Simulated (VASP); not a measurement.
# PtS2 in VASP: notebook

Aim: see how the results for PtS2 move with the level of theory and the settings. Levels: PBE+D3(BJ), PBEsol+D3(BJ). Tasks: single point.

Everything below comes from runs of VASP 6.6.1. Logs are shortened: lines on timing, memory, paths and dates and some standing lists are left out, and cuts for length are marked.

### 1 The cell of the first run

The cell holds a slab with vacuum, 3 atoms: a = 3.541 Å, b = 3.541 Å, c = 32.000 Å, α = 90.00°, β = 90.00°, γ = 120.00°.

### 2 Single point, PBE+D3(BJ)

The input, INCAR:

```
  PREC = Accurate
  ENCUT = 400
  EDIFF = 1E-6
  ISMEAR = 0
  SIGMA = 0.02
  LREAL = False
  LASPH = True
  NELM = 120
  ALGO = Normal
  ISIF = 2
  LWAVE = False
  LCHARG = True
  LDIPOL = True
  IDIPOL = 3
  DIPOL = 0.5 0.5 0.500
  GGA = PE
  IVDW = 12
  LELF = True
  LVHAR = True
  LVACPOTAV = True
  NBANDS = 18
  GGA_COMPAT = False
  NELMDL = -8
```

The input, KPOINTS:

```
regular mesh
0
Gamma
  9 9 1
```

The input, POSCAR:

```
PtS2
1.0
    3.5410000000      0.0000000000      0.0000000000
   -1.7705000000      3.0665959548      0.0000000000
    0.0000000000      0.0000000000     32.0000000000
Pt S
1 2
Direct
    0.0000000000      0.0000000000      0.5000000000
    0.3333333333      0.6666666667      0.5367968750
    0.6666666667      0.3333333333      0.4632031250
```

Potentials or basis: VASP PAW PBE potentials, release 64 (Pt, S).

Started as:

```
$ cat potpaw_PBE.64/Pt/POTCAR potpaw_PBE.64/S/POTCAR > POTCAR
$ mpirun -np 1 vasp_std > vasp.out
```

OUTCAR:

```text
PREC = Accurate
   ENCUT = 400
   EDIFF = 1E-6
   ISMEAR = 0
   LREAL = False
   LASPH = True
   NELM = 120
   ISIF = 2
   GGA = PE
   IVDW = 12
   NELMDL = -8
 IVDW          = 12

 ion  position               nearest neighbor table
   1  0.000  0.000  0.500-   2 2.36   3 2.36   2 2.36   3 2.36   3 2.36   2 2.36
   2  0.333  0.667  0.537-   1 2.36   1 2.36   1 2.36
   3  0.667  0.333  0.463-   1 2.36   1 2.36   1 2.36

  LATTYP: Found a hexagonal cell.
 ALAT       =     3.5410000000
 C/A-ratio  =     9.0369951991

  Lattice vectors:

 A1 = (   3.5410000000,   0.0000000000,   0.0000000000)
 A2 = (  -1.7705000000,   3.0665959548,   0.0000000000)
 A3 = (   0.0000000000,   0.0000000000,  32.0000000000)

Analysis of symmetry for initial positions (statically):
=====================================================================
 Subroutine PRICEL returns:
 Original cell was already a primitive cell.

 Routine SETGRP: Setting up the symmetry group for a
 hexagonal supercell.

 Subroutine GETGRP returns: Found 12 space group operations
 (whereof 12 operations were pure point group operations)
 out of a pool of 24 trial point group operations.

The static configuration has the point symmetry D_3d.

Analysis of symmetry for dynamics (positions and initial velocities):
=====================================================================
 Subroutine PRICEL returns:
 Original cell was already a primitive cell.

 Routine SETGRP: Setting up the symmetry group for a
 hexagonal supercell.

 Subroutine GETGRP returns: Found 12 space group operations
 (whereof 12 operations were pure point group operations)
 out of a pool of 24 trial point group operations.

The dynamic configuration has the point symmetry D_3d.

 Subroutine INISYM returns: Found 12 space group operations
 (whereof 12 operations are pure point group operations),
 and found     1 'primitive' translations

----------------------------------------------------------------------------------------

                                     Primitive cell

  volume of cell :     347.4821

  direct lattice vectors                    reciprocal lattice vectors
     3.541000000  0.000000000  0.000000000     0.282406100  0.163047238  0.000000000
    -1.770500000  3.066595955  0.000000000     0.000000000  0.326094476  0.000000000
     0.000000000  0.000000000 32.000000000     0.000000000  0.000000000  0.031250000

  length of vectors
     3.541000000  3.541000000 32.000000000     0.326094476  0.326094476  0.031250000

  position of ions in fractional coordinates (direct lattice)
     0.000000000  0.000000000  0.500000000
     0.333333333  0.666666667  0.536796875
     0.666666667  0.333333333  0.463203125

  ion indices of the primitive-cell ions
   primitive index   ion index
                 1           1
                 2           2
                 3           3

----------------------------------------------------------------------------------------

 KPOINTS: regular mesh

Automatic generation of k-mesh.
 Grid dimensions read from file:
 generate k-points for:    9    9    1

 Generating k-lattice:

  Cartesian coordinates                     Fractional coordinates (reciprocal lattice)
     0.031378456  0.018116360  0.000000000     0.111111111  0.000000000  0.000000000
     0.000000000  0.036232720  0.000000000     0.000000000  0.111111111  0.000000000
     0.000000000  0.000000000  0.031250000     0.000000000  0.000000000  1.000000000

  Length of vectors
     0.036232720  0.036232720  0.031250000

  Shift w.r.t. Gamma in fractional coordinates (k-lattice)
     0.000000000  0.000000000  0.000000000

 Subroutine IBZKPT returns following result:
 ===========================================

 Found     12 irreducible k-points:

 Following reciprocal coordinates:
            Coordinates               Weight
  0.000000  0.000000  0.000000      1.000000
  0.111111 -0.000000  0.000000      6.000000
  0.222222 -0.000000  0.000000      6.000000
  0.333333 -0.000000  0.000000      6.000000
  0.444444 -0.000000  0.000000      6.000000
  0.111111  0.111111  0.000000      6.000000
  0.222222  0.111111  0.000000     12.000000
  0.333333  0.111111  0.000000     12.000000
  0.444444  0.111111  0.000000      6.000000
  0.222222  0.222222  0.000000      6.000000
  0.333333  0.222222  0.000000     12.000000
  0.333333  0.333333  0.000000      2.000000
   k-points           NKPTS =     12   k-points in BZ     NKDIM =     12   number of bands    NBANDS=     18
   number of dos      NEDOS =    301   number of ions     NIONS =      3
   total plane-waves  NPLWV = 120960
   dimension x,y,z NGX =    24 NGY =   24 NGZ =  210
   dimension x,y,z NGXF=    48 NGYF=   48 NGZF=  420
   ions per type =               1   2
   NGX,Y,Z   is equivalent  to a cutoff of  11.27, 11.27, 10.91 a.u.
   NGXF,Y,Z  is equivalent  to a cutoff of  22.54, 22.54, 21.82 a.u.
 SYSTEM =  unknown system
[... 32 lines left out ...]
  Thomas-Fermi vector in A             =   1.722422
   LORBIT       =      0    0 simple, 1 ext, 2 COOP (PROOUT), +10 PAW based schemes
   GGA     = PE    functional components
   LHFCALC =     F    Hartree Fock is set to
   AEXX    =    0.0000 exact exchange contribution
   IVDW    =    12    specifies the selected vdW correction
   LEPSILON=     F    determine dielectric tensor
   LRPA    =     F    only Hartree local field effects (RPA)
 non-spin polarized calculation
 Gauss-broadening in eV      SIGMA  =   0.02
  energy-cutoff  :      400.00
  volume of cell :      347.48
 maximum number of plane-waves:      6344
 NGX is ok and might be reduce to    24
   NGX = 11   NGY = 11   NGZ =105

 number of electron      21.9999983 magnetization

 dipolmoment           0.000000      0.000000     -0.000000 electrons x Angstroem

 Free energy of the ion-electron system (eV)
  ---------------------------------------------------
  ext. energy  EPLUGINS =         0.00000000
  ---------------------------------------------------
  free energy    TOTEN  =       -15.39303632 eV

  energy without entropy =      -15.39303632  energy(sigma->0) =      -15.39303632

 E-fermi :  -4.3059     XC(G=0):  -2.0462

 val. band max:       -4.4231918614   @ k =   0.2222   0.1111   0.0000
 cond. band min:      -2.5297588728   @ k =   0.2222  -0.0000   0.0000
 fundamental gap:      1.8934329886
 Fermi energy:        -4.3058736897

 k-point     1 :       0.0000    0.0000    0.0000
  band No.  band energies     occupation
      1     -18.7873      2.00000
      2     -16.2197      2.00000
      3     -10.3800      2.00000
      4     -10.3800      2.00000
      5      -9.7799      2.00000
      6      -7.4756      2.00000
[... 10 lines left out ...]
     17       1.9273      0.00000
     18       2.2321      0.00000

 k-point     2 :       0.1111   -0.0000    0.0000
  band No.  band energies     occupation
      1     -18.6256      2.00000
      2     -16.2757      2.00000
      3     -10.3342      2.00000
      4     -10.2745      2.00000
      5      -9.6422      2.00000
      6      -7.7222      2.00000
[... 10 lines left out ...]
     17       2.2974      0.00000
     18       2.5010      0.00000

 k-point     3 :       0.2222   -0.0000    0.0000
  band No.  band energies     occupation
      1     -18.1758      2.00000
      2     -16.4154      2.00000
      3     -10.1901      2.00000
      4     -10.0129      2.00000
      5      -9.3026      2.00000
      6      -8.4450      2.00000
[... 10 lines left out ...]
     17       2.7331      0.00000
     18       2.9615      0.00000

 k-point     4 :       0.3333   -0.0000    0.0000
  band No.  band energies     occupation
      1     -17.5679      2.00000
      2     -16.5656      2.00000
      3     -10.3246      2.00000
      4      -9.7669      2.00000
      5      -9.2693      2.00000
      6      -8.5036      2.00000
[... 123 lines left out ...]
      4      -9.8522      2.00000
      5      -9.2076      2.00000
      6      -8.3356      2.00000
[... 10 lines left out ...]
     17       4.3087      0.00000
     18       4.4132      0.00000

 k-point    11 :       0.3333    0.2222    0.0000
  band No.  band energies     occupation
      1     -16.8645      2.00000
      2     -16.6916      2.00000
      3     -10.4784      2.00000
      4      -9.8145      2.00000
      5      -9.1752      2.00000
      6      -8.1176      2.00000
[... 10 lines left out ...]
     17       4.8897      0.00000
     18       5.3518      0.00000

 k-point    12 :       0.3333    0.3333    0.0000
  band No.  band energies     occupation
      1     -16.7152      2.00000
      2     -16.7152      2.00000
      3     -10.0676      2.00000
      4      -9.8462      2.00000
      5      -9.8462      2.00000
      6      -7.9767      2.00000
[... 10 lines left out ...]
     17       4.9984      0.00000
     18       5.0084      0.00000

------------------------ aborting loop because EDIFF is reached ----------------------------------------

 Edisp (eV)   -0.83662

 E8    (eV) :    -0.3602

  FORCE on cell =-STRESS in cart. coord.  units (eV):
  Direction    XX          YY          ZZ          XY          YZ          ZX
  --------------------------------------------------------------------------------------
  -------------------------------------------------------------------------------------
  Total       1.63110     1.63110     1.92584     0.00000     0.00000    -0.00000
  in kB       7.52072     7.52072     8.87969     0.00000     0.00000    -0.00000
  external pressure =        7.97 kB  Pullay stress =        0.00 kB

 VOLUME and BASIS-vectors are now :
 -----------------------------------------------------------------------------
  energy-cutoff  :      400.00
  volume of cell :      347.48
      direct lattice vectors                 reciprocal lattice vectors
     3.541000000  0.000000000  0.000000000     0.282406100  0.163047238  0.000000000
    -1.770500000  3.066595955  0.000000000     0.000000000  0.326094476  0.000000000
     0.000000000  0.000000000 32.000000000     0.000000000  0.000000000  0.031250000

 POSITION                                       TOTAL-FORCE (eV/Angst)
 -----------------------------------------------------------------------------------
      0.00000      0.00000     16.00000         0.000000      0.000000      0.000000
     -0.00000      2.04440     17.17750        -0.000000     -0.000000      0.828728
      1.77050      1.02220     14.82250         0.000000      0.000000     -0.828728
 -----------------------------------------------------------------------------------
    total drift:                               -0.000000      0.000000      0.000000

  FREE ENERGIE OF THE ION-ELECTRON SYSTEM (eV)
  ---------------------------------------------------
  free  energy   TOTEN  =       -16.2296526281 eV

  energy  without entropy=      -16.2296526281  energy(sigma->0) =      -16.22965263

 vacuum level on the upper side and lower side of the slab         1.933         1.933
```

It took 86 s on 1 thread of Intel Xeon (Emerald Rapids), shared host; peak memory 0.36 GiB.

What came out:

| Item | Value |
| --- | --- |
| Free energy | -16.2297 eV |
| Largest force | 0.829 eV/Å |
| Band gap on the k mesh | 1.89 eV (least direct gap 1.95 eV) |
| Dispersion energy per atom | -0.279 eV |

Forces on the atoms (eV/Å):
```
Pt   0.000  0.000  0.000
S    0.000  0.000  0.829
S    0.000  0.000 -0.829
```

Caveat: spin-orbit coupling is left out, which moves the levels of the heavy elements.

### 3 Single point, PBE+D3(BJ)

This run uses another cell than the first one.

The input, INCAR:

```
SYSTEM = PtS2
PREC     = Accurate       ! precision mode
ENCUT    = 400            ! plane-wave cutoff, eV
EDIFF    = 1E-6           ! SCF threshold, eV
ISMEAR   = 0              ! smearing method
SIGMA    = 0.02           ! smearing width, eV
LREAL    = .False.        ! projectors in reciprocal space
LASPH    = .True.         ! aspherical terms in the spheres
NELM     = 120            ! most SCF steps
ALGO     = Normal         ! electronic algorithm
ISIF     = 2              ! what is computed and relaxed
LWAVE    = .False.        ! write WAVECAR
LCHARG   = .False.        ! write CHGCAR
LDIPOL   = .True.       
IDIPOL   = 3            
DIPOL    = 0.5 0.5 0.500
GGA      = PE             ! functional
IVDW     = 12             ! dispersion correction
NBANDS   = 18             ! bands
GGA_COMPAT= .False.      
NELMDL   = -8
```

The input, KPOINTS:

```
Automatic mesh
0
Gamma
  9 9 1
  0 0 0
```

The input, POSCAR:

```
PtS2
1.0
    3.6830000000      0.0000000000      0.0000000000
   -1.8415000000      3.1895715621      0.0000000000
    0.0000000000      0.0000000000     32.0000000000
Pt S
1 2
Direct
    0.0000000000      0.0000000000      0.5000000000
    0.3333333333      0.6666666667      0.5408281250
    0.6666666667      0.3333333333      0.4591718750
```

Potentials or basis: VASP PAW PBE potentials, release 64 (Pt, S).

Started as:

```
$ cat potpaw_PBE.64/Pt/POTCAR potpaw_PBE.64/S/POTCAR > POTCAR
$ mpirun -np 1 vasp_std > vasp.out
```

It took 2.5 min on 1 thread of Intel Xeon 8481C, shared host; peak memory 0.33 GiB.

It converged, with:

```yaml
Free_energy: -15.9329 eV
Largest_force: 1.498 eV/Å
Band_gap_on_the_k_mesh: 1.61 eV (least direct gap 1.68 eV)
Dispersion_energy_per_atom: -0.251 eV
```

Forces on the atoms (eV/Å):
```
Pt   0.000  0.000  0.000
S    0.000  0.000 -1.498
S    0.000  0.000  1.498
```

Levels at points of the mesh, in eV from the valence-band top:
| k point | band 7 | band 8 | band 9 | band 10 | band 11 | band 12 | band 13 | band 14 | band 15 | band 16 |
| --- | --- | --- | --- | --- | --- | --- | --- | --- | --- | --- |
| (0.00, 0.00, 0.00) | -2.32 | -0.80 | -0.51 | -0.16 | -0.16 | 2.76 | 2.76 | 5.12 | 6.04 | 6.18 |

Caveat: spin-orbit coupling is left out, which moves the levels of the heavy elements.

### 4 Single point, PBE+D3(BJ)

This run uses another cell than the first one.

The input, INCAR:

```
PREC = Accurate
ENCUT = 400
EDIFF = 1E-6
ISMEAR = 0
SIGMA = 0.02
LREAL = False
LASPH = True
NELM = 120
ALGO = Normal
ISIF = 2
LWAVE = False
LCHARG = True
LDIPOL = True
IDIPOL = 3
DIPOL = 0.5 0.5 0.500
GGA = PE
IVDW = 12
LELF = True
LVHAR = True
LVACPOTAV = True
NBANDS = 18
GGA_COMPAT = False
NELMDL = -8
```

The input, KPOINTS:

```
Automatic mesh
0
Gamma
  9 9 1
```

The input, POSCAR:

```
PtS2
1.0
    3.7540000000      0.0000000000      0.0000000000
   -1.8770000000      3.2510593658      0.0000000000
    0.0000000000      0.0000000000     32.0000000000
Pt S
1 2
Direct
    0.0000000000      0.0000000000      0.5000000000
    0.3333333333      0.6666666667      0.5418437500
    0.6666666667      0.3333333333      0.4581562500
```

Started as:

```
$ cat potpaw_PBE.64/Pt/POTCAR potpaw_PBE.64/S/POTCAR > POTCAR
$ mpirun -np 1 vasp_std > vasp.out
```

Wall time 82 s (1 thread of Intel Xeon 8481C, shared host); peak memory 0.33 GiB.

Results (log left out):

```
Free energy                : -15.5668 eV
Largest force              : 1.991 eV/Å
Band gap on the k mesh     : 1.50 eV (least direct gap 1.56 eV)
Dispersion energy per atom : -0.240 eV
```

Forces in eV/Å, atoms in the order of the input:
```
Pt   0.000  0.000  0.000
S    0.000  0.000 -1.991
S    0.000  0.000  1.991
```

Levels at points of the mesh, in eV from the valence-band top:
| k point | band 7 | band 8 | band 9 | band 10 | band 11 | band 12 | band 13 | band 14 | band 15 | band 16 |
| --- | --- | --- | --- | --- | --- | --- | --- | --- | --- | --- |
| (0.00, 0.00, 0.00) | -2.10 | -0.80 | -0.44 | -0.14 | -0.14 | 2.53 | 2.53 | 4.88 | 6.09 | 6.15 |

Caveat: spin-orbit coupling is left out, which moves the levels of the heavy elements.

### 5 Single point, PBEsol+D3(BJ)

This run uses another cell than the first one.

The input, INCAR:

```
PREC = Accurate ; ENCUT = 400
EDIFF = 1E-6 ; ISMEAR = 0
SIGMA = 0.02 ; LREAL = F
LASPH = T ; NELM = 120
ALGO = Normal ; ISIF = 2
LWAVE = F ; LCHARG = T
LDIPOL = T ; IDIPOL = 3
DIPOL = 0.5 0.5 0.500 ; GGA = PS
IVDW = 12 ; LELF = T
LVHAR = T ; LVACPOTAV = T
NBANDS = 18 ; GGA_COMPAT = F
NELMDL = -8
```

KPOINTS is that of step 4.

The input, POSCAR:

```
PtS2
1.0
    3.4000000000      0.0000000000      0.0000000000
   -1.7000000000      2.9444863729      0.0000000000
    0.0000000000      0.0000000000     32.0000000000
Pt S
1 2
Direct
    0.0000000000      0.0000000000      0.5000000000
    0.3333333333      0.6666666667      0.5367968750
    0.6666666667      0.3333333333      0.4632031250
```

Started as:

```
$ cat potpaw_PBE.64/Pt/POTCAR potpaw_PBE.64/S/POTCAR > POTCAR
$ mpirun -np 1 vasp_std > vasp.out
```

Wall time 2.1 min (1 thread of Intel Xeon 8481C, shared host); peak memory 0.34 GiB.

It converged, with:

| Quantity | Value |
| --- | --- |
| Free energy | -17.2662 eV |
| Largest force | 1.889 eV/Å |
| Band gap on the k mesh | 2.03 eV (least direct gap 2.12 eV) |
| Dispersion energy per atom | -0.222 eV |
| Ionisation potential of the upper face | 6.30 eV |

Forces in eV/Å, atoms in the order of the input:
```
Pt   0.000  0.000  0.000
S    0.000  0.000  1.889
S    0.000  0.000 -1.889
```

Levels at points of the mesh, in eV from the valence-band top:
| k point | band 8 | band 9 | band 10 | band 11 | band 12 | band 13 | band 14 | band 15 |
| --- | --- | --- | --- | --- | --- | --- | --- | --- |
| (0.00, 0.00, 0.00) | -0.91 | -0.80 | -0.25 | -0.25 | 3.87 | 3.87 | 5.52 | 5.67 |

Caveat: the PAW data sets were made with another functional, which shifts forces and pressure a little; spin-orbit coupling is left out, which moves the levels of the heavy elements.

### 6 Single point, PBE+D3(BJ)

This run uses another cell than the first one.

The input, INCAR:

```
SYSTEM = PtS2
  ALGO = Normal
  DIPOL = 0.5 0.5 0.500
  EDIFF = 1E-6
  ENCUT = 400
  GGA = PE
  GGA_COMPAT = .False.
  IDIPOL = 3
  ISIF = 2
  ISMEAR = 0
  IVDW = 12
  LASPH = .True.
  LCHARG = .False.
  LDIPOL = .True.
  LREAL = .False.
  LWAVE = .False.
  NBANDS = 18
  NELM = 120
  NELMDL = -8
  PREC = Accurate
  SIGMA = 0.02
```

The input, KPOINTS:

```
k-points
0
Gamma
  9 9 1
  0 0 0
```

The input, POSCAR:

```
PtS2
1.0
    3.7540000000      0.0000000000      0.0000000000
   -1.8770000000      3.2510593658      0.0000000000
    0.0000000000      0.0000000000     32.0000000000
Pt S
1 2
Direct
    0.0000000000      0.0000000000      0.5000000000
    0.3333333333      0.6666666667      0.5398125000
    0.6666666667      0.3333333333      0.4601875000
```

Potentials or basis: VASP PAW PBE potentials, release 64 (Pt, S).

Started as:

```
$ cat potpaw_PBE.64/Pt/POTCAR potpaw_PBE.64/S/POTCAR > POTCAR
$ mpirun -np 1 vasp_std > vasp.out
```

Wall time 89 s (1 thread of Intel Xeon 8481C, shared host); peak memory 0.35 GiB.

The run converged. Its results:

```yaml
Free_energy: -15.7917 eV
Largest_force: 1.458 eV/Å
Band_gap_on_the_k_mesh: 1.57 eV (least direct gap 1.59 eV)
Dispersion_energy_per_atom: -0.242 eV
```

Forces on the atoms (eV/Å):
```
Pt   0.000  0.000  0.000
S    0.000  0.000 -1.458
S    0.000  0.000  1.458
```

Levels at points of the mesh, in eV from the valence-band top:
| k point | band 9 | band 10 | band 11 | band 12 | band 13 | band 14 |
| --- | --- | --- | --- | --- | --- | --- |
| (0.00, 0.00, 0.00) | -0.39 | -0.21 | -0.21 | 2.70 | 2.70 | 5.03 |

Caveat: spin-orbit coupling is left out, which moves the levels of the heavy elements.

### 7 The runs side by side

```csv
level,cell,gap on the mesh (eV),largest force (eV/Å)
PBE+D3(BJ),"a = 3.541, b = 3.541, c = 32.000 Å, angles 90.0, 90.0, 120.0°, 3 atoms, atomic positions A",1.89,0.83
PBE+D3(BJ),"a = 3.683, b = 3.683, c = 32.000 Å, angles 90.0, 90.0, 120.0°, 3 atoms, atomic positions B",1.61,1.50
PBE+D3(BJ),"a = 3.754, b = 3.754, c = 32.000 Å, angles 90.0, 90.0, 120.0°, 3 atoms, atomic positions C",1.50,1.99
PBEsol+D3(BJ),"a = 3.400, b = 3.400, c = 32.000 Å, angles 90.0, 90.0, 120.0°, 3 atoms, atomic positions A",2.03,1.89
PBE+D3(BJ),"a = 3.754, b = 3.754, c = 32.000 Å, angles 90.0, 90.0, 120.0°, 3 atoms, atomic positions D",1.57,1.46
```

Alike in all rows: task single point; potentials or basis VASP PAW PBE potentials, release 64 (Pt, S); no spin polarisation; k mesh 9 × 9 × 1; cutoff (eV) 400; smearing gaussian 0.02 eV.

Caveats: spin-orbit coupling is left out, which moves the levels of the heavy elements; the PAW data sets were made with another functional, which shifts forces and pressure a little (at least some runs).

Total energies depend on the potentials used, so only differences within one code and one set of settings carry meaning.
